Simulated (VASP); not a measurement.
# As (P6/mmm) in VASP: settings compared

Aim: see how the results for As move with the level of theory and the settings. Levels: PBE-based screened hybrid with 25 % exact exchange, PBEsol-based screened hybrid with 25 % exact exchange. Tasks: relaxation of cell and atoms.

All numbers are computed with VASP 6.6.1; they aren't measurements. Logs are shortened: lines on timing, memory, paths and dates and some standing lists are left out, and cuts for length are marked.

## 1. The cell of the first run

The structure is hexagonal, space group P6/mmm (No. 191). Conventional cell: a = 4.566 Å, b = 4.566 Å, c = 2.834 Å, α = 90.00°, β = 90.00°, γ = 120.00°. Within 3.5 Å of As (site symmetry -6m2) lie 5 As at 2.64 to 2.83 Å.

This isn't the form of As at room conditions, which is rhombohedral.

## 2. Relaxation of cell and atoms, PBE-based screened hybrid with 25 % exact exchange

Input file POSCAR:

```
As
1.0
    4.5664000000      0.0000000000      0.0000000000
   -2.2832000000      3.9546200000      0.0000000000
    0.0000000000      0.0000000000      2.8337400000
As
2
Direct
    0.3333300000      0.6666700000      0.0000000000
    0.6666700000      0.3333300000      0.0000000000
```

Input file INCAR.step1:

```
PREC = Accurate ; ENCUT = 600
EDIFF = 1E-5 ; ISMEAR = -1
SIGMA = 0.05 ; LREAL = False
LASPH = True ; NELM = 100
ALGO = Normal ; LWAVE = True
LCHARG = False ; GGA = PE
NBANDS = 12
```

Input file INCAR.step2:

```
PREC = Accurate ; ENCUT = 600
EDIFF = 1E-7 ; ISMEAR = -1
SIGMA = 0.05 ; LREAL = False
LASPH = True ; NELM = 100
ALGO = Normal ; ISIF = 3
LWAVE = False ; LCHARG = False
GGA = PE ; LHFCALC = True
AEXX = 0.25 ; HFSCREEN = 0.3
PRECFOCK = Normal ; IBRION = 2
NSW = 60 ; EDIFFG = -0.01
ISTART = 1
```

Input file KPOINTS:

```
Automatic mesh
0
Gamma
  4 4 5
```

Potentials or basis: VASP PAW PBE potentials, release 64 (As).

On the command line:

```
cat potpaw_PBE.64/As/POTCAR > POTCAR
cp INCAR.step1 INCAR
mpirun -np 1 vasp_std > vasp.out
cp INCAR.step2 INCAR
mpirun -np 1 vasp_std > vasp.out
```

OUTCAR:

```text
PREC = Accurate
   ENCUT = 600
   EDIFF = 1E-7
   ISMEAR = -1
   LREAL = False
   LASPH = True
   NELM = 100
   ISIF = 3
   GGA = PE
   LHFCALC = True
   AEXX = 0.25
   HFSCREEN = 0.3
   PRECFOCK = Normal
   IBRION = 2
   NSW = 60
   EDIFFG = -0.01
   ISTART = 1

 ion  position               nearest neighbor table
   1  0.333  0.667  0.000-   2 2.64   2 2.64   2 2.64
   2  0.667  0.333  0.000-   1 2.64   1 2.64   1 2.64

  LATTYP: Found a hexagonal cell.
 ALAT       =     4.5664000000
 C/A-ratio  =     0.6205632446

  Lattice vectors:

 A1 = (   4.5664000000,   0.0000000000,   0.0000000000)
 A2 = (  -2.2832000000,   3.9546200000,   0.0000000000)
 A3 = (   0.0000000000,   0.0000000000,   2.8337400000)

Analysis of symmetry for initial positions (statically):
=====================================================================
 Subroutine PRICEL returns:
 Original cell was already a primitive cell.

 Routine SETGRP: Setting up the symmetry group for a
 hexagonal supercell.

 Subroutine GETGRP returns: Found  8 space group operations
 (whereof  8 operations were pure point group operations)
 out of a pool of 24 trial point group operations.

The static configuration has the point symmetry D_2h.

Analysis of symmetry for dynamics (positions and initial velocities):
=====================================================================
 Subroutine PRICEL returns:
 Original cell was already a primitive cell.

 Routine SETGRP: Setting up the symmetry group for a
 hexagonal supercell.

 Subroutine GETGRP returns: Found  8 space group operations
 (whereof  8 operations were pure point group operations)
 out of a pool of 24 trial point group operations.

The dynamic configuration has the point symmetry D_2h.

 Subroutine INISYM returns: Found  8 space group operations
 (whereof  8 operations are pure point group operations),
 and found     1 'primitive' translations

----------------------------------------------------------------------------------------

                                     Primitive cell

  volume of cell :      51.1727

  direct lattice vectors                    reciprocal lattice vectors
     4.566400000  0.000000000  0.000000000     0.218990890  0.126434398  0.000000000
    -2.283200000  3.954620000  0.000000000     0.000000000  0.252868796  0.000000000
     0.000000000  0.000000000  2.833740000     0.000000000  0.000000000  0.352890526

  length of vectors
     4.566400000  4.566401382  2.833740000     0.252868873  0.252868796  0.352890526

  position of ions in fractional coordinates (direct lattice)
     0.333330000  0.666670000  0.000000000
     0.666670000  0.333330000  0.000000000

  ion indices of the primitive-cell ions
   primitive index   ion index
                 1           1
                 2           2

----------------------------------------------------------------------------------------

 KPOINTS: Automatic mesh

Automatic generation of k-mesh.
 Grid dimensions read from file:
 generate k-points for:    4    4    5

 Generating k-lattice:

  Cartesian coordinates                     Fractional coordinates (reciprocal lattice)
     0.054747722  0.031608600  0.000000000     0.250000000 -0.000000000  0.000000000
     0.000000000  0.063217199  0.000000000     0.000000000  0.250000000  0.000000000
     0.000000000  0.000000000  0.070578105     0.000000000  0.000000000  0.200000000

  Length of vectors
     0.063217218  0.063217199  0.070578105

  Shift w.r.t. Gamma in fractional coordinates (k-lattice)
     0.000000000  0.000000000  0.000000000

 Subroutine IBZKPT returns following result:
 ===========================================

 Found     21 irreducible k-points:

 Following reciprocal coordinates:
            Coordinates               Weight
  0.000000  0.000000  0.000000      1.000000
  0.250000 -0.000000  0.000000      4.000000
 -0.250000  0.250000  0.000000      2.000000
  0.500000 -0.000000  0.000000      2.000000
  0.500000  0.500000  0.000000      1.000000
  0.250000  0.250000  0.000000      2.000000
[... 13 lines left out ...]
  0.250000  0.250000  0.400000      4.000000
 -0.250000  0.500000  0.400000      8.000000
   k-points           NKPTS =     21   k-points in BZ     NKDIM =     80   number of bands    NBANDS=      9
   number of dos      NEDOS =    301   number of ions     NIONS =      2
   total plane-waves  NPLWV =  31104
   dimension x,y,z NGX =    36 NGY =   36 NGZ =   24
   dimension x,y,z NGXF=    72 NGYF=   72 NGZF=   48
   ions per type =               2
   NGX,Y,Z   is equivalent  to a cutoff of  13.11, 13.11, 14.08 a.u.
   NGXF,Y,Z  is equivalent  to a cutoff of  26.21, 26.21, 28.16 a.u.
 SYSTEM =  unknown system
   PREC   = accura    normal or accurate (medium, high low for compatibility)
   ISTART =      1    job   : 0-new  1-cont  2-samecut
   ICHARG =      0    charge: 1-file 2-atom 10-const
   ISPIN  =      1    spin polarized calculation?
   LNONCOLLINEAR =      F non collinear calculations
   LSORBIT =      F    spin-orbit coupling
   LASPH  =      T    aspherical Exc in radial PAW
   ENCUT  =  600.0 eV  44.10 Ry    6.64 a.u.   9.12  9.12  5.66*2*pi/ulx,y,z
   NELM   =    100;   NELMIN=  2; NELMDL=  0     # of ELM steps
   EDIFF  = 0.1E-06   stopping-criterion for ELM
   LREAL  =      F    real-space projection
   EDIFFG = -.1E-01   stopping-criterion for IOM
   NSW    =     60    number of steps for IOM
   IBRION =      2    ionic relax: 0-MD 1-quasi-New 2-CG
   NFREE  =      1    steps in history (QN), initial steepest desc. (CG)
   ISIF   =      3    stress and relaxation
   ISYM   =      3    0-nonsym 1-usesym 2-fastsym
   POTIM  = 0.5000    time-step for ionic-motion
   TEBEG  =    0.0;   TEEND  =   0.0 temperature during run
   PSTRESS=    0.0 pullay stress
   NELECT =      10.0000    total number of electrons
   NUPDOWN=      -1.0000    fix difference up-down
   EMIN   =  10.00;   EMAX   =-10.00  energy-range for DOS
   EFERMI =   0.00;   METHOD = LEGACY
   ISMEAR =    -1;   SIGMA  =   0.05  broadening in eV -4-tet -1-fermi 0-gaus
   EFERMI_NEDOS =   21; number of points for ismear=-14 and -15
   IALGO  =     38    algorithm
   IMIX   =      1    mixing-type and parameters
     AMIX     =   0.40;   BMIX     =  1.00
     AMIX_MAG =   1.60;   BMIX_MAG =  1.00
  volume/ion in A,a.u.               =      25.59       172.67
  Fermi-wavevector in a.u.,A,eV,Ry     =   0.950011  1.795260 12.279540  0.902521
  Thomas-Fermi vector in A             =   2.078348
   LORBIT       =      0    0 simple, 1 ext, 2 COOP (PROOUT), +10 PAW based schemes
   GGA     = PE    functional components
   LHFCALC =     T    Hartree Fock is set to
   PRECFOCK=normal    Normal, Fast or Accurate (Low or Medium for compatibility)
   ENCUT4O =  -1.0   cutoff for four orbital integrals eV
   NKREDX  =     1    reduce k-point grid by
   NKREDY  =     1    reduce k-point grid by
   NKREDZ  =     1    reduce k-point grid by
   AEXX    =    0.2500 exact exchange contribution
   HFSCREEN=    0.3000 screening length (either q_TF or 0.3 A-1)
   HFSCREENC=   0.3000 screening length for correlation (either q_TF or 0.3 A-1)
   ENCUTFOCK=  -1.0 apply spherical cutoff to Coloumb kernel
   IVDW    =     0    specifies the selected vdW correction
   LEPSILON=     F    determine dielectric tensor
   LRPA    =     F    only Hartree local field effects (RPA)
 conjugate gradient relaxation of ions
 non-spin polarized calculation
  energy-cutoff  :      600.00
  volume of cell :       51.17
 maximum number of plane-waves:      1728
  NGX = 28; NGY = 28; NGZ = 18

--------------------------------------- Ionic step        1  -------------------------------------------

 number of electron       9.9999998 magnetization

 Free energy of the ion-electron system (eV)
  ---------------------------------------------------
  ext. energy  EPLUGINS =         0.00000000
  ---------------------------------------------------
  free energy    TOTEN  =       -10.08388054 eV

  energy without entropy =      -10.07224498  energy(sigma->0) =      -10.07806276

------------------------ aborting loop because EDIFF is reached ----------------------------------------

  FORCE on cell =-STRESS in cart. coord.  units (eV):
  Direction    XX          YY          ZZ          XY          YZ          ZX
  --------------------------------------------------------------------------------------
  -------------------------------------------------------------------------------------
  Total       -1.8281187     -1.8282063      0.9516042     -0.0000746      0.0000000      0.0000000
  in kB      -57.2369217    -57.2396635     29.7939602     -0.0023345      0.0000000      0.0000000
  external PRESSURE =     -28.2275417 kB  Pullay stress =       0.0000000 kB

 VOLUME and BASIS-vectors are now :
 -----------------------------------------------------------------------------
  energy-cutoff  :      600.00
  volume of cell :       51.17
      direct lattice vectors                 reciprocal lattice vectors
     4.566400000  0.000000000  0.000000000     0.218990890  0.126434398  0.000000000
    -2.283200000  3.954620000  0.000000000     0.000000000  0.252868796  0.000000000
     0.000000000  0.000000000  2.833740000     0.000000000  0.000000000  0.352890526
[... 183 lines left out ...]
 POSITION                                       TOTAL-FORCE (eV/Angst)
 -----------------------------------------------------------------------------------
     -0.00001      2.56563      0.00000         0.000103     -0.000059      0.000000
      2.22191      1.28280      0.00000        -0.000103      0.000059      0.000000
 -----------------------------------------------------------------------------------
    total drift:                               -0.000000     -0.000000     -0.000000

  FREE ENERGIE OF THE ION-ELECTRON SYSTEM (eV)
  ---------------------------------------------------
  free  energy   TOTEN  =       -10.1408168331 eV

  energy  without entropy=      -10.1291900482  energy(sigma->0) =      -10.13500344

--------------------------------------- Ionic step        7  -------------------------------------------

 number of electron      10.0000002 magnetization

 Free energy of the ion-electron system (eV)
  ---------------------------------------------------
  ext. energy  EPLUGINS =         0.00000000
  ---------------------------------------------------
  free energy    TOTEN  =       -10.14082394 eV

  energy without entropy =      -10.12918055  energy(sigma->0) =      -10.13500225

 E-fermi :   3.8564     XC(G=0):  -7.8162

 val. band max:        3.8238170297   @ k =   0.5000  -0.0000   0.2000
 cond. band min:       4.4360282228   @ k =   0.0000   0.0000   0.0000
 fundamental gap:      0.6122111932
 Fermi energy:         3.8564332170

 k-point     1 :       0.0000    0.0000    0.0000
  band No.  band energies     occupation
      1     -11.8734      2.00000
      2      -4.7608      2.00000
      3      -0.6716      2.00000
      4      -0.6713      2.00000
      5       4.4360      0.00002
      6       4.4363      0.00002
      7       7.0559      0.00000
      8       9.2223      0.00000
      9      11.9769      0.00000

 k-point     2 :       0.2500   -0.0000    0.0000
  band No.  band energies     occupation
      1     -11.3428      2.00000
      2      -6.6987      2.00000
      3      -1.2803      2.00000
      4       0.6336      2.00000
      5       4.8109      0.00000
      6       6.1660      0.00000
      7       7.5144      0.00000
      8      11.0300      0.00000
      9      11.5541      0.00000
[... 248 lines left out ...]
 POSITION                                       TOTAL-FORCE (eV/Angst)
 -----------------------------------------------------------------------------------
     -0.00002      2.56597      0.00000         0.000113     -0.000065      0.000000
      2.22220      1.28297      0.00000        -0.000113      0.000065      0.000000
 -----------------------------------------------------------------------------------
    total drift:                               -0.000000      0.000000      0.000000

  FREE ENERGIE OF THE ION-ELECTRON SYSTEM (eV)
  ---------------------------------------------------
  free  energy   TOTEN  =       -10.1408239394 eV

  energy  without entropy=      -10.1291805528  energy(sigma->0) =      -10.13500225

 reached required accuracy - stopping structural energy minimisation
```

It took 63 min on 1 thread of Intel Xeon Platinum 8259CL at 2.50GHz (Skylake/Cascade Lake), shared host; peak memory 0.29 GiB.

What came out:

- Free energy: -10.1408 eV
- Relaxed volume: 24.52 Å³/atom
- Relaxed cell: a = 4.444 Å, b = 4.444 Å, c = 2.867 Å, α = 90.00°, β = 90.00°, γ = 120.00°
- Space group after relaxing (to 0.1 Å): P6/mmm (No. 191)
- Energy gained by relaxing: 28.5 meV/atom
- Ionic steps: 7
- Pressure after relaxing: 0.0 GPa
- Band gap on the k mesh: zero (bands 5 and 6 overlap by 4.44 eV)

Step by step:
| step | energy change (eV) | largest force (eV/Å) | pressure (GPa) | volume (Å³) |
| --- | --- | --- | --- | --- |
| 1 | 0.0000 | 0.0001 | -2.82 | 51.17 |
| 2 | -0.0428 | 0.0003 | 1.92 | 47.83 |
| 3 | -0.0564 | 0.0002 | 0.09 | 49.00 |
| 4 | -0.0568 | 0.0002 | -0.14 | 49.15 |
| 5 | -0.0568 | 0.0002 | -0.20 | 49.19 |
| 6 | -0.0569 | 0.0001 | 0.04 | 49.00 |
| 7 | -0.0569 | 0.0001 | 0.00 | 49.04 |

Final structure:
```
As
1.0
     4.44437    0.00000    0.00000
    -2.22219    3.84894    0.00000
     0.00000    0.00000    2.86660
As
2
Direct
  0.33333 0.66667 0.00000
  0.66667 0.33333 0.00000
```

Caveat: the k points lie up to 0.44 Å⁻¹ apart in the final cell, too coarse for converged energies and pressures of a metal; the PAW data sets were made with another functional, which shifts forces and pressure a little.

## 3. Relaxation of cell and atoms, PBEsol-based screened hybrid with 25 % exact exchange

POSCAR is that of step 2.

Input file INCAR.step1:

```
ALGO = Normal ; EDIFF = 1E-5
ENCUT = 600 ; GGA = PE
ISMEAR = -1 ; LASPH = T
LCHARG = F ; LREAL = F
LWAVE = T ; NBANDS = 12
NELM = 80 ; PREC = Accurate
SIGMA = 0.05
```

Input file INCAR.step2:

```
AEXX = 0.25 ; ALGO = Normal
EDIFF = 1E-7 ; EDIFFG = -0.01
ENCUT = 600 ; GGA = PS
HFSCREEN = 0.207 ; IBRION = 2
ISIF = 3 ; ISMEAR = -1
ISTART = 1 ; LASPH = T
LCHARG = F ; LHFCALC = T
LREAL = F ; LWAVE = F
NELM = 80 ; NSW = 60
PREC = Accurate ; PRECFOCK = Normal
SIGMA = 0.05
```

Input file KPOINTS:

```
k-points
0
Gamma
  4 4 5
```

Potentials or basis: VASP PAW PBE potentials, release 64 (As).

On the command line:

```
cat potpaw_PBE.64/As/POTCAR > POTCAR
cp INCAR.step1 INCAR
mpirun -np 1 vasp_std > vasp.out
cp INCAR.step2 INCAR
mpirun -np 1 vasp_std > vasp.out
```

OUTCAR:

```text
AEXX = 0.25
   EDIFF = 1E-7
   EDIFFG = -0.01
   ENCUT = 600
   GGA = PS
   HFSCREEN = 0.207
   IBRION = 2
   ISIF = 3
   ISMEAR = -1
   ISTART = 1
   LASPH = T
   LHFCALC = T
   LREAL = F
   NELM = 80
   NSW = 60
   PREC = Accurate
   PRECFOCK = Normal

 ion  position               nearest neighbor table
   1  0.333  0.667  0.000-   2 2.64   2 2.64   2 2.64
   2  0.667  0.333  0.000-   1 2.64   1 2.64   1 2.64

  LATTYP: Found a hexagonal cell.
 ALAT       =     4.5664000000
 C/A-ratio  =     0.6205632446

  Lattice vectors:

 A1 = (   4.5664000000,   0.0000000000,   0.0000000000)
[... 186 lines left out ...]
  Direction    XX          YY          ZZ          XY          YZ          ZX
  --------------------------------------------------------------------------------------
  -------------------------------------------------------------------------------------
  Total       -2.4236092     -2.4237721      0.3749435     -0.0001394      0.0000000      0.0000000
  in kB      -75.8812472    -75.8863476     11.7391796     -0.0043640      0.0000000      0.0000000
  external PRESSURE =     -46.6761384 kB  Pullay stress =       0.0000000 kB
[... 205 lines left out ...]
--------------------------------------- Ionic step        7  -------------------------------------------

 number of electron      10.0000000 magnetization

 Free energy of the ion-electron system (eV)
  ---------------------------------------------------
  ext. energy  EPLUGINS =         0.00000000
  ---------------------------------------------------
  free energy    TOTEN  =       -11.04655668 eV

  energy without entropy =      -11.03507931  energy(sigma->0) =      -11.04081800

 E-fermi :   3.9926     XC(G=0):  -7.8789

 val. band max:        3.9641308057   @ k =   0.5000  -0.0000   0.2000
 cond. band min:       4.5985393865   @ k =   0.0000   0.0000   0.0000
 fundamental gap:      0.6344085808
 Fermi energy:         3.9925677321

 k-point     1 :       0.0000    0.0000    0.0000
  band No.  band energies     occupation
      1     -12.1552      2.00000
      2      -4.7353      2.00000
      3      -0.7391      2.00000
      4      -0.7388      2.00000
      5       4.5985      0.00001
      6       4.5989      0.00001
      7       7.4154      0.00000
      8       9.2976      0.00000
      9      12.6335      0.00000
[... 267 lines left out ...]
  FREE ENERGIE OF THE ION-ELECTRON SYSTEM (eV)
  ---------------------------------------------------
  free  energy   TOTEN  =       -11.0465566840 eV

  energy  without entropy=      -11.0350793112  energy(sigma->0) =      -11.04081800

 reached required accuracy - stopping structural energy minimisation
```

Run time: 67 min. Hardware: 1 thread of Intel Xeon Platinum 8259CL at 2.50GHz (Skylake/Cascade Lake), shared host; peak memory 0.29 GiB.

What came out:

```yaml
Free_energy: -11.0466 eV
Relaxed_volume: 23.82 Å³/atom
Relaxed_cell: a = 4.404 Å, b = 4.404 Å, c = 2.836 Å, α = 90.00°, β = 90.00°, γ = 120.00°
Space_group_after_relaxing_to_0.1_Å: P6/mmm (No. 191)
Energy_gained_by_relaxing: 45.6 meV/atom
Ionic_steps: 7
Pressure_after_relaxing: 0.0 GPa
Band_gap_on_the_k_mesh: zero (bands 5 and 6 overlap by 4.64 eV)
```

Step by step:
| step | energy change (eV) | largest force (eV/Å) | pressure (GPa) | volume (Å³) |
| --- | --- | --- | --- | --- |
| 1 | 0.0000 | 0.0001 | -4.67 | 51.17 |
| 2 | -0.0637 | 0.0003 | 3.27 | 45.77 |
| 3 | -0.0903 | 0.0002 | 0.00 | 47.68 |
| 4 | -0.0906 | 0.0002 | -0.25 | 47.84 |
| 5 | -0.0906 | 0.0001 | -0.36 | 47.90 |
| 6 | -0.0912 | 0.0001 | 0.12 | 47.55 |
| 7 | -0.0912 | 0.0001 | 0.02 | 47.63 |

Final structure:
```
CELL_PARAMETERS angstrom
4.40353 -0.00001 0.00000
-2.20177 3.81356 0.00000
0.00000 0.00000 2.83630
ATOMIC_POSITIONS crystal
As 0.33333 0.66667 0.00000
As 0.66667 0.33333 0.00000
```

Levels at points of the mesh, in eV from the Fermi level:
| k point | band 2 | band 3 | band 4 | band 5 | band 6 | band 7 | band 8 | band 9 |
| --- | --- | --- | --- | --- | --- | --- | --- | --- |
| (0.00, 0.00, 0.00) | -8.73 | -4.73 | -4.73 | 0.61 | 0.61 | 3.42 | 5.31 | 8.64 |
| (0.50, 0.00, 0.00) | -12.74 | -5.87 | -3.22 | 3.77 | 4.78 | 5.08 | 6.34 | 6.55 |
| (0.50, 0.50, 0.00) | -12.74 | -5.87 | -3.22 | 3.77 | 4.78 | 5.08 | 6.34 | 6.55 |

Caveat: the k points lie up to 0.44 Å⁻¹ apart in the final cell, too coarse for converged energies and pressures of a metal; the PAW data sets were made with another functional, which shifts forces and pressure a little.

The gap in the log of VASP goes by the Fermi energy; the results here count the filled bands.